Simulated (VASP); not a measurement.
# MnO (Fm-3m) in VASP: a series of runs

Runs on MnO. Level: PBE. Tasks: single point.

Program: VASP 6.6.1. These are calculated values, not measurements. Logs are shortened: lines on timing, memory, paths and dates and some standing lists are left out, and cuts for length are marked.

**1. The cell of the first run**

The structure is cubic, space group Fm-3m (No. 225). The conventional cell has a = 4.440 Å, b = 4.440 Å, c = 4.440 Å, α = 90.00°, β = 90.00°, γ = 90.00°. Within 2.9 Å of Mn (site symmetry m-3m) lie 6 O at 2.22 Å. O (site symmetry m-3m) has 6 Mn at 2.22 Å within 2.9 Å.

**2. Single point, PBE**

INCAR reads:

```
SYSTEM = MnO
  PREC = Accurate
  ENCUT = 600
  EDIFF = 1E-6
  ISMEAR = 0
  SIGMA = 0.1
  LREAL = .FALSE.
  LASPH = .TRUE.
  NELM = 120
  ALGO = Normal
  ISIF = 2
  LWAVE = .FALSE.
  LCHARG = .FALSE.
  GGA = PE
  NBANDS = 16
  GGA_COMPAT = .FALSE.
```

KPOINTS reads:

```
Automatic mesh
0
G
  7 7 7
  0 0 0
```

POSCAR reads:

```
MnO
1.0
    0.0000000000      2.2200000000      2.2200000000
    2.2200000000      0.0000000000      2.2200000000
    2.2200000000      2.2200000000      0.0000000000
Mn O
1 1
Direct
    0.0000000000      0.0000000000      0.0000000000
    0.5000000000      0.5000000000      0.5000000000
```

Potentials or basis: VASP PAW PBE potentials, release 64 (Mn_pv, O).

Command:

```
$ cat potpaw_PBE.64/Mn_pv/POTCAR potpaw_PBE.64/O/POTCAR > POTCAR
$ mpirun -np 1 vasp_std > vasp.out
```

OUTCAR:

```text
SYSTEM = MnO
   PREC = Accurate
   ENCUT = 600
   EDIFF = 1E-6
   ISMEAR = 0
   LREAL = .FALSE.
   LASPH = .TRUE.
   NELM = 120
   ISIF = 2
   GGA = PE

 ion  position               nearest neighbor table
   1  0.000  0.000  0.000-   2 2.22   2 2.22   2 2.22   2 2.22   2 2.22   2 2.22
   2  0.500  0.500  0.500-   1 2.22   1 2.22   1 2.22   1 2.22   1 2.22   1 2.22

  LATTYP: Found a face centered cubic cell.
 ALAT       =     4.4400000000

  Lattice vectors:

 A1 = (   0.0000000000,   2.2200000000,   2.2200000000)
 A2 = (   2.2200000000,   0.0000000000,   2.2200000000)
 A3 = (   2.2200000000,   2.2200000000,   0.0000000000)

Analysis of symmetry for initial positions (statically):
=====================================================================
 Subroutine PRICEL returns:
 Original cell was already a primitive cell.

 Routine SETGRP: Setting up the symmetry group for a
 face centered cubic supercell.

 Subroutine GETGRP returns: Found 48 space group operations
 (whereof 48 operations were pure point group operations)
 out of a pool of 48 trial point group operations.

The static configuration has the point symmetry O_h .

Analysis of symmetry for dynamics (positions and initial velocities):
=====================================================================
 Subroutine PRICEL returns:
 Original cell was already a primitive cell.

 Routine SETGRP: Setting up the symmetry group for a
 face centered cubic supercell.

 Subroutine GETGRP returns: Found 48 space group operations
 (whereof 48 operations were pure point group operations)
 out of a pool of 48 trial point group operations.

The dynamic configuration has the point symmetry O_h .

 Subroutine INISYM returns: Found 48 space group operations
 (whereof 48 operations are pure point group operations),
 and found     1 'primitive' translations

----------------------------------------------------------------------------------------

                                     Primitive cell

  volume of cell :      21.8821

  direct lattice vectors                    reciprocal lattice vectors
     0.000000000  2.220000000  2.220000000    -0.225225225  0.225225225  0.225225225
     2.220000000  0.000000000  2.220000000     0.225225225 -0.225225225  0.225225225
     2.220000000  2.220000000  0.000000000     0.225225225  0.225225225 -0.225225225

  length of vectors
     3.139554108  3.139554108  3.139554108     0.390101533  0.390101533  0.390101533

  position of ions in fractional coordinates (direct lattice)
     0.000000000  0.000000000  0.000000000
     0.500000000  0.500000000  0.500000000

  ion indices of the primitive-cell ions
   primitive index   ion index
                 1           1
                 2           2

----------------------------------------------------------------------------------------

 KPOINTS: Automatic mesh

Automatic generation of k-mesh.
 Grid dimensions read from file:
 generate k-points for:    7    7    7

 Generating k-lattice:

  Cartesian coordinates                     Fractional coordinates (reciprocal lattice)
    -0.032175032  0.032175032  0.032175032     0.142857143  0.000000000  0.000000000
     0.032175032 -0.032175032  0.032175032     0.000000000  0.142857143  0.000000000
     0.032175032  0.032175032 -0.032175032     0.000000000  0.000000000  0.142857143

  Length of vectors
     0.055728790  0.055728790  0.055728790

  Shift w.r.t. Gamma in fractional coordinates (k-lattice)
     0.000000000  0.000000000  0.000000000

 Subroutine IBZKPT returns following result:
 ===========================================

 Found     20 irreducible k-points:

 Following reciprocal coordinates:
            Coordinates               Weight
  0.000000  0.000000  0.000000      1.000000
  0.142857  0.000000  0.000000      8.000000
  0.285714  0.000000  0.000000      8.000000
  0.428571  0.000000  0.000000      8.000000
  0.142857  0.142857  0.000000      6.000000
  0.285714  0.142857  0.000000     24.000000
[... 12 lines left out ...]
 -0.428571  0.428571  0.142857     24.000000
 -0.285714  0.428571  0.142857     24.000000
   k-points           NKPTS =     20   k-points in BZ     NKDIM =     20   number of bands    NBANDS=     16
   number of dos      NEDOS =    301   number of ions     NIONS =      2
   total plane-waves  NPLWV =  21952
   dimension x,y,z NGX =    28 NGY =   28 NGZ =   28
   dimension x,y,z NGXF=    56 NGYF=   56 NGZF=   56
   ions per type =               1   1
   NGX,Y,Z   is equivalent  to a cutoff of  14.83, 14.83, 14.83 a.u.
   NGXF,Y,Z  is equivalent  to a cutoff of  29.65, 29.65, 29.65 a.u.
 SYSTEM =  MnO
   PREC   = accura    normal or accurate (medium, high low for compatibility)
   ISTART =      0    job   : 0-new  1-cont  2-samecut
   ICHARG =      2    charge: 1-file 2-atom 10-const
   ISPIN  =      1    spin polarized calculation?
   LNONCOLLINEAR =      F non collinear calculations
   LSORBIT =      F    spin-orbit coupling
   LASPH  =      T    aspherical Exc in radial PAW
   ENCUT  =  600.0 eV  44.10 Ry    6.64 a.u.   6.27  6.27  6.27*2*pi/ulx,y,z
   NELM   =    120;   NELMIN=  2; NELMDL= -5     # of ELM steps
   EDIFF  = 0.1E-05   stopping-criterion for ELM
   LREAL  =      F    real-space projection
   EDIFFG = 0.1E-04   stopping-criterion for IOM
   NSW    =      0    number of steps for IOM
   IBRION =     -1    ionic relax: 0-MD 1-quasi-New 2-CG
   NFREE  =      0    steps in history (QN), initial steepest desc. (CG)
   ISIF   =      2    stress and relaxation
   ISYM   =      2    0-nonsym 1-usesym 2-fastsym
   POTIM  = 0.5000    time-step for ionic-motion
   TEBEG  =    0.0;   TEEND  =   0.0 temperature during run
   PSTRESS=    0.0 pullay stress
   NELECT =      19.0000    total number of electrons
   NUPDOWN=      -1.0000    fix difference up-down
   EMIN   =  10.00;   EMAX   =-10.00  energy-range for DOS
   EFERMI =   0.00;   METHOD = LEGACY
   ISMEAR =     0;   SIGMA  =   0.10  broadening in eV -4-tet -1-fermi 0-gaus
   EFERMI_NEDOS =   21; number of points for ismear=-14 and -15
   IALGO  =     38    algorithm
   IMIX   =      4    mixing-type and parameters
     AMIX     =   0.40;   BMIX     =  1.00
     AMIX_MAG =   1.60;   BMIX_MAG =  1.00
  volume/ion in A,a.u.               =      10.94        73.83
  Fermi-wavevector in a.u.,A,eV,Ry     =   1.561815  2.951403 33.188251  2.439268
  Thomas-Fermi vector in A             =   2.664825
   LORBIT       =      0    0 simple, 1 ext, 2 COOP (PROOUT), +10 PAW based schemes
   GGA     = PE    functional components
   LHFCALC =     F    Hartree Fock is set to
   AEXX    =    0.0000 exact exchange contribution
   IVDW    =     0    specifies the selected vdW correction
   LEPSILON=     F    determine dielectric tensor
   LRPA    =     F    only Hartree local field effects (RPA)
 non-spin polarized calculation
 Gauss-broadening in eV      SIGMA  =   0.10
  energy-cutoff  :      600.00
  volume of cell :       21.88
 maximum number of plane-waves:       748
 NGX is ok and might be reduce to    28
   NGX = 13   NGY = 13   NGZ = 13

 number of electron      18.9999997 magnetization

 Free energy of the ion-electron system (eV)
  ---------------------------------------------------
  ext. energy  EPLUGINS =         0.00000000
  ---------------------------------------------------
  free energy    TOTEN  =       -14.26867750 eV

  energy without entropy =      -14.22691634  energy(sigma->0) =      -14.24779692

 E-fermi :   7.0519     XC(G=0): -12.0337

 val. band max:        7.0399928746   @ k =   0.4286   0.1429   0.0000
 cond. band min:       7.0667912895   @ k =   0.4286   0.2857   0.0000
 fundamental gap:      0.0267984149
 Fermi energy:         7.0518605562

 k-point     1 :       0.0000    0.0000    0.0000
  band No.  band energies     occupation
      1     -41.0529      2.00000
      2     -41.0529      2.00000
      3     -41.0529      2.00000
      4     -13.1321      2.00000
      5       3.3145      2.00000
      6       3.3145      2.00000
[... 8 lines left out ...]
     15      24.4681      0.00000
     16      24.4681      0.00000

 k-point     2 :       0.1429    0.0000    0.0000
  band No.  band energies     occupation
      1     -41.0662      2.00000
      2     -41.0546      2.00000
      3     -41.0546      2.00000
      4     -12.9745      2.00000
      5       2.2166      2.00000
      6       2.8518      2.00000
[... 8 lines left out ...]
     15      23.7252      0.00000
     16      23.7252      0.00000

 k-point     3 :       0.2857    0.0000    0.0000
  band No.  band energies     occupation
      1     -41.0959      2.00000
      2     -41.0583      2.00000
      3     -41.0583      2.00000
      4     -12.5981      2.00000
      5       0.5539      2.00000
      6       2.1175      2.00000
[... 8 lines left out ...]
     15      21.7063      0.00000
     16      21.7063      0.00000

 k-point     4 :       0.4286    0.0000    0.0000
  band No.  band energies     occupation
      1     -41.1196      2.00000
      2     -41.0613      2.00000
      3     -41.0613      2.00000
      4     -12.2690      2.00000
      5      -0.5057      2.00000
      6       1.6690      2.00000
[... 8 lines left out ...]
     15      20.2421      0.00000
     16      20.2421      0.00000
[... 248 lines left out ...]
 k-point    18 :      -0.4286    0.2857    0.1429
  band No.  band energies     occupation
      1     -41.1086      2.00000
      2     -41.0824      2.00000
      3     -41.0686      2.00000
      4     -12.2181      2.00000
      5       0.1516      2.00000
      6       1.3596      2.00000
[... 8 lines left out ...]
     15      17.3743      0.00000
     16      20.5315      0.00000

 k-point    19 :      -0.4286    0.4286    0.1429
  band No.  band energies     occupation
      1     -41.1078      2.00000
      2     -41.0840      2.00000
      3     -41.0767      2.00000
      4     -12.2247      2.00000
      5       0.4855      2.00000
      6       1.7231      2.00000
[... 8 lines left out ...]
     15      17.3208      0.00000
     16      20.4617      0.00000

 k-point    20 :      -0.2857    0.4286    0.1429
  band No.  band energies     occupation
      1     -41.0994      2.00000
      2     -41.0963      2.00000
      3     -41.0754      2.00000
      4     -12.1748      2.00000
      5       0.8489      2.00000
      6       0.9071      2.00000
[... 8 lines left out ...]
     15      15.9879      0.00000
     16      19.9175      0.00000

------------------------ aborting loop because EDIFF is reached ----------------------------------------

  FORCE on cell =-STRESS in cart. coord.  units (eV):
  Direction    XX          YY          ZZ          XY          YZ          ZX
  --------------------------------------------------------------------------------------
  -------------------------------------------------------------------------------------
  Total       -4.5631436     -4.5631436     -4.5631436      0.0000000      0.0000000     -0.0000000
  in kB     -334.1071707   -334.1071707   -334.1071707      0.0000000      0.0000000     -0.0000000
  external PRESSURE =    -334.1071707 kB  Pullay stress =       0.0000000 kB

 VOLUME and BASIS-vectors are now :
 -----------------------------------------------------------------------------
  energy-cutoff  :      600.00
  volume of cell :       21.88
      direct lattice vectors                 reciprocal lattice vectors
     0.000000000  2.220000000  2.220000000    -0.225225225  0.225225225  0.225225225
     2.220000000  0.000000000  2.220000000     0.225225225 -0.225225225  0.225225225
     2.220000000  2.220000000  0.000000000     0.225225225  0.225225225 -0.225225225

 POSITION                                       TOTAL-FORCE (eV/Angst)
 -----------------------------------------------------------------------------------
      0.00000      0.00000      0.00000        -0.000000     -0.000000     -0.000000
      2.22000      2.22000      2.22000         0.000000      0.000000      0.000000
 -----------------------------------------------------------------------------------
    total drift:                                0.000000      0.000000      0.000000

  FREE ENERGIE OF THE ION-ELECTRON SYSTEM (eV)
  ---------------------------------------------------
  free  energy   TOTEN  =       -14.2686774976 eV

  energy  without entropy=      -14.2269163392  energy(sigma->0) =      -14.24779692
```

It used 39 s of CPU time on 1 thread of AMD EPYC 7R13 Processor (Zen 3), with other jobs on the host.

Results:

- Free energy: -14.2687 eV
- Pressure: -33.4 GPa

Caveat: an odd number of electrons without spin polarisation forces a metal; a magnetic or distorted state may lie lower; the run has no spin polarisation; semilocal functionals often make such compounds metallic where correlation or magnetic order opens a gap, which also shifts bond lengths. Spin polarisation is off, so any magnetic state and its effect on volume and gap are missing.

**3. Single point, PBE**

INCAR reads:

```
PREC = Accurate ; ENCUT = 600
EDIFF = 1E-6 ; ISMEAR = 0
SIGMA = 0.1 ; LREAL = F
LASPH = T ; NELM = 120
ALGO = Normal ; ISIF = 2
LWAVE = F ; LCHARG = F
GGA = PE ; NBANDS = 16
GGA_COMPAT = F
```

KPOINTS reads:

```
regular mesh
0
Gamma
  7 7 7
```

POSCAR is that of step 2.

Potentials or basis: VASP PAW PBE potentials, release 64 (Mn_pv, O).

Command:

```
$ cat potpaw_PBE.64/Mn_pv/POTCAR potpaw_PBE.64/O/POTCAR > POTCAR
$ mpirun -np 1 vasp_std > vasp.out
```

OUTCAR:

```text
PREC = Accurate
   ENCUT = 600
   EDIFF = 1E-6
   ISMEAR = 0
   LREAL = F
   LASPH = T
   NELM = 120
   ISIF = 2
   GGA = PE

 ion  position               nearest neighbor table
   1  0.000  0.000  0.000-   2 2.22   2 2.22   2 2.22   2 2.22   2 2.22   2 2.22
   2  0.500  0.500  0.500-   1 2.22   1 2.22   1 2.22   1 2.22   1 2.22   1 2.22

  LATTYP: Found a face centered cubic cell.
 ALAT       =     4.4400000000

  Lattice vectors:

 A1 = (   0.0000000000,   2.2200000000,   2.2200000000)
 A2 = (   2.2200000000,   0.0000000000,   2.2200000000)
 A3 = (   2.2200000000,   2.2200000000,   0.0000000000)

Analysis of symmetry for initial positions (statically):
=====================================================================
 Subroutine PRICEL returns:
 Original cell was already a primitive cell.

 Routine SETGRP: Setting up the symmetry group for a
 face centered cubic supercell.

 Subroutine GETGRP returns: Found 48 space group operations
[... 156 lines left out ...]
  ---------------------------------------------------
  free energy    TOTEN  =       -14.26867750 eV

  energy without entropy =      -14.22691634  energy(sigma->0) =      -14.24779692

 E-fermi :   7.0519     XC(G=0): -12.0337

 val. band max:        7.0399928746   @ k =   0.4286   0.1429   0.0000
 cond. band min:       7.0667912895   @ k =   0.4286   0.2857   0.0000
 fundamental gap:      0.0267984149
 Fermi energy:         7.0518605562

 k-point     1 :       0.0000    0.0000    0.0000
  band No.  band energies     occupation
      1     -41.0529      2.00000
      2     -41.0529      2.00000
      3     -41.0529      2.00000
      4     -13.1321      2.00000
      5       3.3145      2.00000
      6       3.3145      2.00000
[... 357 lines left out ...]
      3     -41.0754      2.00000
      4     -12.1748      2.00000
      5       0.8489      2.00000
      6       0.9071      2.00000
[... 8 lines left out ...]
     15      15.9879      0.00000
     16      19.9175      0.00000

------------------------ aborting loop because EDIFF is reached ----------------------------------------

  FORCE on cell =-STRESS in cart. coord.  units (eV):
  Direction    XX          YY          ZZ          XY          YZ          ZX
  --------------------------------------------------------------------------------------
  -------------------------------------------------------------------------------------
  Total       -4.5631436     -4.5631436     -4.5631436      0.0000000      0.0000000     -0.0000000
  in kB     -334.1071707   -334.1071707   -334.1071707      0.0000000      0.0000000     -0.0000000
  external PRESSURE =    -334.1071707 kB  Pullay stress =       0.0000000 kB

 VOLUME and BASIS-vectors are now :
 -----------------------------------------------------------------------------
  energy-cutoff  :      600.00
  volume of cell :       21.88
      direct lattice vectors                 reciprocal lattice vectors
     0.000000000  2.220000000  2.220000000    -0.225225225  0.225225225  0.225225225
     2.220000000  0.000000000  2.220000000     0.225225225 -0.225225225  0.225225225
     2.220000000  2.220000000  0.000000000     0.225225225  0.225225225 -0.225225225

 POSITION                                       TOTAL-FORCE (eV/Angst)
 -----------------------------------------------------------------------------------
      0.00000      0.00000      0.00000        -0.000000     -0.000000     -0.000000
      2.22000      2.22000      2.22000         0.000000      0.000000      0.000000
 -----------------------------------------------------------------------------------
    total drift:                                0.000000      0.000000      0.000000

  FREE ENERGIE OF THE ION-ELECTRON SYSTEM (eV)
  ---------------------------------------------------
  free  energy   TOTEN  =       -14.2686774976 eV

  energy  without entropy=      -14.2269163392  energy(sigma->0) =      -14.24779692
```

stdout:

```text
POSCAR found type information on POSCAR MnO
 POSCAR found :  2 types and       2 ions
 scaLAPACK will be used
 LDA part: xc-table for (Slater+PW92), standard interpolation
 POSCAR, INCAR and KPOINTS ok, starting setup
 FFT: planning ... GRIDC
 FFT: planning ... GRID_SOFT
 FFT: planning ... GRID
 WAVECAR not read
 entering main loop
```

It used 19 s of CPU time on 1 thread of AMD EPYC 7R13 Processor (Zen 3) (shared host).

What came out:

| Property | Result |
| --- | --- |
| Free energy | -14.2687 eV |
| Pressure | -33.4 GPa |

Caveat: an odd number of electrons without spin polarisation forces a metal; a magnetic or distorted state may lie lower; the run has no spin polarisation; semilocal functionals often make such compounds metallic where correlation or magnetic order opens a gap, which also shifts bond lengths.
